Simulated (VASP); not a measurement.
# TiAl3 (P6_3/mmc) in VASP: relaxation of shape and atoms at fixed volume with PBE

Aim: the relaxation of shape and atoms at fixed volume of TiAl3 with PBE.

Program: VASP 6.6.1. These are calculated values, not measurements. Logs are shortened: lines on timing, memory, paths and dates and some standing lists are left out, and cuts for length are marked.

## (1) The cell of the first run

It takes space group P6_3/mmc (No. 194, hexagonal). The conventional cell has a = 5.737 Å, b = 5.737 Å, c = 4.905 Å, α = 90.00°, β = 90.00°, γ = 120.00°. Within 3.8 Å of Ti (site symmetry -6m2) lie 12 Al at 2.87 to 2.96 Å. Al (site symmetry mm2) has 8 Al at 2.86 to 2.96 Å and 4 Ti at 2.87 to 2.96 Å within 3.8 Å.

## (2) Relaxation of shape and atoms at fixed volume, PBE (17.47 Å³/atom)

The input, INCAR:

```
SYSTEM = TiAl3
  PREC = Accurate
  ENCUT = 600
  EDIFF = 1E-7
  ISMEAR = 0
  SIGMA = 0.1
  LREAL = .False.
  LASPH = .True.
  NELM = 60
  ALGO = Fast
  ISIF = 4
  LWAVE = .False.
  LCHARG = .False.
  GGA = PE
  IBRION = 2
  NSW = 50
  EDIFFG = -0.01
```

The input, KPOINTS:

```
Automatic mesh
0
Gamma
  12 12 8
  0 0 0
```

The input, POSCAR:

```
TiAl3
1.0
    5.7365435656     -0.0000000297      0.0000000000
   -2.8682717571      4.9679924726      0.0000000000
    0.0000000000      0.0000000000      4.9049741743
Ti Al
2 6
Direct
    0.3333333333      0.6666666667      0.7500000000
    0.6666666667      0.3333333333      0.2500000000
    0.8338004109      0.6676008218      0.7500000000
    0.1661995891      0.3323991782      0.2500000000
    0.3323991782      0.1661995891      0.7500000000
    0.6676008218      0.8338004109      0.2500000000
    0.1661995891      0.8338004109      0.2500000000
    0.8338004109      0.1661995891      0.7500000000
```

Potentials or basis: VASP PAW PBE potentials, release 64 (Ti_sv, Al).

The run is started by

```sh
> cat potpaw_PBE.64/Ti_sv/POTCAR potpaw_PBE.64/Al/POTCAR > POTCAR
> mpirun -np 1 vasp_std > vasp.out
```

OUTCAR:

```text
SYSTEM = TiAl3
   PREC = Accurate
   ENCUT = 600
   EDIFF = 1E-7
   ISMEAR = 0
   LREAL = .False.
   LASPH = .True.
   NELM = 60
   ISIF = 4
   GGA = PE
   IBRION = 2
   NSW = 50
   EDIFFG = -0.01

 ion  position               nearest neighbor table
   1  0.333  0.667  0.750-   3 2.87   5 2.87   8 2.87   8 2.87   3 2.87   5 2.87   7 2.96   7 2.96
                             6 2.96   6 2.96   4 2.96   4 2.96
   2  0.667  0.333  0.250-   4 2.87   6 2.87   7 2.87   7 2.87   4 2.87   6 2.87   8 2.96   8 2.96
                             5 2.96   5 2.96   3 2.96   3 2.96
   3  0.834  0.668  0.750-   5 2.86   8 2.86   1 2.87   1 2.87   5 2.88   8 2.88   7 2.96   7 2.96
                             6 2.96   6 2.96   2 2.96   2 2.96
   4  0.166  0.332  0.250-   6 2.86   7 2.86   2 2.87   2 2.87   6 2.88   7 2.88   8 2.96   8 2.96
                             5 2.96   5 2.96   1 2.96   1 2.96
   5  0.332  0.166  0.750-   8 2.86   3 2.86   1 2.87   1 2.87   8 2.88   3 2.88   4 2.96   4 2.96
                             7 2.96   7 2.96   2 2.96   2 2.96
   6  0.668  0.834  0.250-   7 2.86   4 2.86   2 2.87   2 2.87   7 2.88   4 2.88   3 2.96   3 2.96
                             8 2.96   8 2.96   1 2.96   1 2.96
   7  0.166  0.834  0.250-   6 2.86   4 2.86   2 2.87   2 2.87   6 2.88   4 2.88   3 2.96   3 2.96
                             5 2.96   5 2.96   1 2.96   1 2.96
   8  0.834  0.166  0.750-   5 2.86   3 2.86   1 2.87   1 2.87   5 2.88   3 2.88   4 2.96   4 2.96
                             6 2.96   6 2.96   2 2.96   2 2.96

  LATTYP: Found a hexagonal cell.
 ALAT       =     5.7365435656
 C/A-ratio  =     0.8550399937

  Lattice vectors:

 A1 = (   5.7365435656,  -0.0000000297,   0.0000000000)
 A2 = (  -2.8682717571,   4.9679924726,   0.0000000000)
 A3 = (   0.0000000000,   0.0000000000,   4.9049741743)

Analysis of symmetry for initial positions (statically):
=====================================================================
 Subroutine PRICEL returns:
 Original cell was already a primitive cell.

 Routine SETGRP: Setting up the symmetry group for a
 hexagonal supercell.

 Subroutine GETGRP returns: Found 24 space group operations
 (whereof 12 operations were pure point group operations)
 out of a pool of 24 trial point group operations.

The static configuration has the point symmetry D_3d.
 The point group associated with its full space group is D_6h.

Analysis of symmetry for dynamics (positions and initial velocities):
=====================================================================
 Subroutine PRICEL returns:
 Original cell was already a primitive cell.

 Routine SETGRP: Setting up the symmetry group for a
 hexagonal supercell.

 Subroutine GETGRP returns: Found 24 space group operations
 (whereof 12 operations were pure point group operations)
 out of a pool of 24 trial point group operations.

The dynamic configuration has the point symmetry D_3d.
 The point group associated with its full space group is D_6h.

 Subroutine INISYM returns: Found 24 space group operations
 (whereof 12 operations are pure point group operations),
 and found     1 'primitive' translations

----------------------------------------------------------------------------------------

                                     Primitive cell

  volume of cell :     139.7874

  direct lattice vectors                    reciprocal lattice vectors
     5.736543566 -0.000000030  0.000000000     0.174320999  0.100644274  0.000000000
    -2.868271757  4.967992473  0.000000000     0.000000001  0.201288550  0.000000000
     0.000000000  0.000000000  4.904974174     0.000000000  0.000000000  0.203874672

  length of vectors
     5.736543566  5.736543566  4.904974174     0.201288550  0.201288550  0.203874672

  position of ions in fractional coordinates (direct lattice)
     0.333333333  0.666666667  0.750000000
     0.666666667  0.333333333  0.250000000
     0.833800411  0.667600822  0.750000000
     0.166199589  0.332399178  0.250000000
     0.332399178  0.166199589  0.750000000
     0.667600822  0.833800411  0.250000000
     0.166199589  0.833800411  0.250000000
     0.833800411  0.166199589  0.750000000

  ion indices of the primitive-cell ions
   primitive index   ion index
                 1           1
                 2           2
                 3           3
                 4           4
                 5           5
                 6           6
                 7           7
                 8           8

----------------------------------------------------------------------------------------

 KPOINTS: Automatic mesh

Automatic generation of k-mesh.
 Grid dimensions read from file:
 generate k-points for:   12   12    8

 Generating k-lattice:

  Cartesian coordinates                     Fractional coordinates (reciprocal lattice)
     0.014526750  0.008387023  0.000000000     0.083333333  0.000000000  0.000000000
     0.000000000  0.016774046  0.000000000     0.000000000  0.083333333  0.000000000
     0.000000000  0.000000000  0.025484334     0.000000000  0.000000000  0.125000000

  Length of vectors
     0.016774046  0.016774046  0.025484334

  Shift w.r.t. Gamma in fractional coordinates (k-lattice)
     0.000000000  0.000000000  0.000000000

 Subroutine IBZKPT returns following result:
 ===========================================

 Found     95 irreducible k-points:

 Following reciprocal coordinates:
            Coordinates               Weight
  0.000000  0.000000  0.000000      1.000000
  0.083333  0.000000  0.000000      6.000000
  0.166667  0.000000  0.000000      6.000000
  0.250000  0.000000  0.000000      6.000000
  0.333333  0.000000  0.000000      6.000000
  0.416667  0.000000  0.000000      6.000000
[... 16 lines left out ...]
  0.250000  0.000000  0.125000     12.000000
  0.333333  0.000000  0.125000     12.000000
 [... further k-points ...]
   k-points           NKPTS =     95   k-points in BZ     NKDIM =     95   number of bands    NBANDS=     26
   number of dos      NEDOS =    301   number of ions     NIONS =      8
   total plane-waves  NPLWV =  92160
   dimension x,y,z NGX =    48 NGY =   48 NGZ =   40
   dimension x,y,z NGXF=    96 NGYF=   96 NGZF=   80
   ions per type =               2   6
   NGX,Y,Z   is equivalent  to a cutoff of  13.91, 13.91, 13.56 a.u.
   NGXF,Y,Z  is equivalent  to a cutoff of  27.82, 27.82, 27.11 a.u.
 SYSTEM =  TiAl3
   PREC   = accura    normal or accurate (medium, high low for compatibility)
   ISTART =      0    job   : 0-new  1-cont  2-samecut
   ICHARG =      2    charge: 1-file 2-atom 10-const
   ISPIN  =      1    spin polarized calculation?
   LNONCOLLINEAR =      F non collinear calculations
   LSORBIT =      F    spin-orbit coupling
   LASPH  =      T    aspherical Exc in radial PAW
   ENCUT  =  600.0 eV  44.10 Ry    6.64 a.u.  11.46 11.46  9.80*2*pi/ulx,y,z
   NELM   =     60;   NELMIN=  2; NELMDL= -5     # of ELM steps
   EDIFF  = 0.1E-06   stopping-criterion for ELM
   LREAL  =      F    real-space projection
   EDIFFG = -.1E-01   stopping-criterion for IOM
   NSW    =     50    number of steps for IOM
   IBRION =      2    ionic relax: 0-MD 1-quasi-New 2-CG
   NFREE  =      1    steps in history (QN), initial steepest desc. (CG)
   ISIF   =      4    stress and relaxation
   ISYM   =      2    0-nonsym 1-usesym 2-fastsym
   POTIM  = 0.5000    time-step for ionic-motion
   TEBEG  =    0.0;   TEEND  =   0.0 temperature during run
   PSTRESS=    0.0 pullay stress
   NELECT =      42.0000    total number of electrons
   NUPDOWN=      -1.0000    fix difference up-down
   EMIN   =  10.00;   EMAX   =-10.00  energy-range for DOS
   EFERMI =   0.00;   METHOD = LEGACY
   ISMEAR =     0;   SIGMA  =   0.10  broadening in eV -4-tet -1-fermi 0-gaus
   EFERMI_NEDOS =   21; number of points for ismear=-14 and -15
   IALGO  =     68    algorithm
   IMIX   =      4    mixing-type and parameters
     AMIX     =   0.40;   BMIX     =  1.00
     AMIX_MAG =   1.60;   BMIX_MAG =  1.00
  volume/ion in A,a.u.               =      17.47       117.92
  Fermi-wavevector in a.u.,A,eV,Ry     =   1.096483  2.072053 16.357947  1.202275
  Thomas-Fermi vector in A             =   2.232826
   LORBIT       =      0    0 simple, 1 ext, 2 COOP (PROOUT), +10 PAW based schemes
   GGA     = PE    functional components
   LHFCALC =     F    Hartree Fock is set to
   AEXX    =    0.0000 exact exchange contribution
   IVDW    =     0    specifies the selected vdW correction
   LEPSILON=     F    determine dielectric tensor
   LRPA    =     F    only Hartree local field effects (RPA)
 conjugate gradient relaxation of ions
 non-spin polarized calculation
 RMM-DIIS sequential band-by-band and
 Gauss-broadening in eV      SIGMA  =   0.10
  energy-cutoff  :      600.00
  volume of cell :      139.79
 maximum number of plane-waves:      4702
 NGX is ok and might be reduce to    48

--------------------------------------- Ionic step        1  -------------------------------------------

 number of electron      42.0000004 magnetization

 Free energy of the ion-electron system (eV)
  ---------------------------------------------------
  ext. energy  EPLUGINS =         0.00000000
  ---------------------------------------------------
  free energy    TOTEN  =       -40.35461168 eV

  energy without entropy =      -40.32637588  energy(sigma->0) =      -40.34049378

------------------------ aborting loop EDIFF was not reached (unconverged)  ----------------------------

  FORCE on cell =-STRESS in cart. coord.  units (eV):
  Direction    XX          YY          ZZ          XY          YZ          ZX
  --------------------------------------------------------------------------------------
  -------------------------------------------------------------------------------------
  Total       -7.2294894     -7.2294894     -6.6400940      0.0000000     -0.0000000      0.0000000
  in kB      -82.8610170    -82.8610170    -76.1056436      0.0000000     -0.0000000      0.0000000
  external PRESSURE =     -80.6092259 kB  Pullay stress =       0.0000000 kB
[... 239 lines left out ...]
--------------------------------------- Ionic step        7  -------------------------------------------

 number of electron      42.0000003 magnetization

 Free energy of the ion-electron system (eV)
  ---------------------------------------------------
  ext. energy  EPLUGINS =         0.00000000
  ---------------------------------------------------
  free energy    TOTEN  =       -40.35672604 eV

  energy without entropy =      -40.32898209  energy(sigma->0) =      -40.34285406

 E-fermi :   7.7382     XC(G=0): -10.3511

 val. band max:        7.7358741700   @ k =   0.1667   0.0833   0.3750
 cond. band min:       7.7410948993   @ k =   0.2500   0.0833   0.3750
 fundamental gap:      0.0052207293
 Fermi energy:         7.7381569417

 k-point     1 :       0.0000    0.0000    0.0000
  band No.  band energies     occupation
      1     -49.3617      2.00000
      2     -49.3606      2.00000
      3     -25.6654      2.00000
      4     -25.6654      2.00000
      5     -25.6574      2.00000
      6     -25.6574      2.00000
[... 685 lines left out ...]
     25       8.5081      0.00000
     26       8.8956      0.00000

 [... further k-points ...]

------------------------ aborting loop because EDIFF is reached ----------------------------------------

  FORCE on cell =-STRESS in cart. coord.  units (eV):
  Direction    XX          YY          ZZ          XY          YZ          ZX
  --------------------------------------------------------------------------------------
  -------------------------------------------------------------------------------------
  Total       -6.9440045     -6.9440045     -6.9643298      0.0000000     -0.0000000      0.0000000
  in kB      -79.5889230    -79.5889230    -79.8218823      0.0000000     -0.0000000      0.0000000
  external PRESSURE =     -79.6665761 kB  Pullay stress =       0.0000000 kB
[... 23 lines left out ...]
  FREE ENERGIE OF THE ION-ELECTRON SYSTEM (eV)
  ---------------------------------------------------
  free  energy   TOTEN  =       -40.3567260372 eV

  energy  without entropy=      -40.3289820912  energy(sigma->0) =      -40.34285406

 reached required accuracy - stopping structural energy minimisation
```

Wall time 72 min (1 thread of Intel Xeon Platinum 8488C (Sapphire Rapids), shared host); peak memory 0.58 GiB.

What came out:

```
Free energy                  : -40.3567 eV
Energy gained by relaxing    : 0.3 meV/atom
Ionic steps                  : 7
Pressure after relaxing      : -8.0 GPa
Largest force after relaxing : 0.008 eV/Å
Band gap on the k mesh       : zero (bands 21 and 22 overlap by 1.11 eV)
```

Forces in eV/Å, atoms in the order of the input:
```
Ti   0.000  0.000  0.000
Ti   0.000  0.000  0.000
Al   0.000 -0.008  0.000
Al   0.000  0.008  0.000
Al   0.007  0.004  0.000
Al  -0.007 -0.004  0.000
Al   0.007 -0.004  0.000
Al  -0.007  0.004  0.000
```

The path:
```
step  energy change (eV)  largest force (eV/Å)  pressure (GPa)  volume (Å³)
   1              0.0000                0.0137           -8.06       139.79
   2             -0.0012                0.0153           -8.04       139.79
   3             -0.0019                0.0168           -8.00       139.79
   4             -0.0014                0.0177           -7.90       139.79
   5             -0.0020                0.0173           -7.98       139.79
   6             -0.0020                0.0175           -7.97       139.79
   7             -0.0021                0.0079           -7.97       139.79
```

Final structure:
```
CELL_PARAMETERS angstrom
5.71758 0.00000 0.00000
-2.85879 4.95157 0.00000
0.00000 0.00000 4.93756
ATOMIC_POSITIONS crystal
Ti 0.33333 0.66667 0.75000
Ti 0.66667 0.33333 0.25000
Al 0.83349 0.66699 0.75000
Al 0.16651 0.33301 0.25000
Al 0.33301 0.16651 0.75000
Al 0.66699 0.83349 0.25000
Al 0.16651 0.83349 0.25000
Al 0.83349 0.16651 0.75000
```
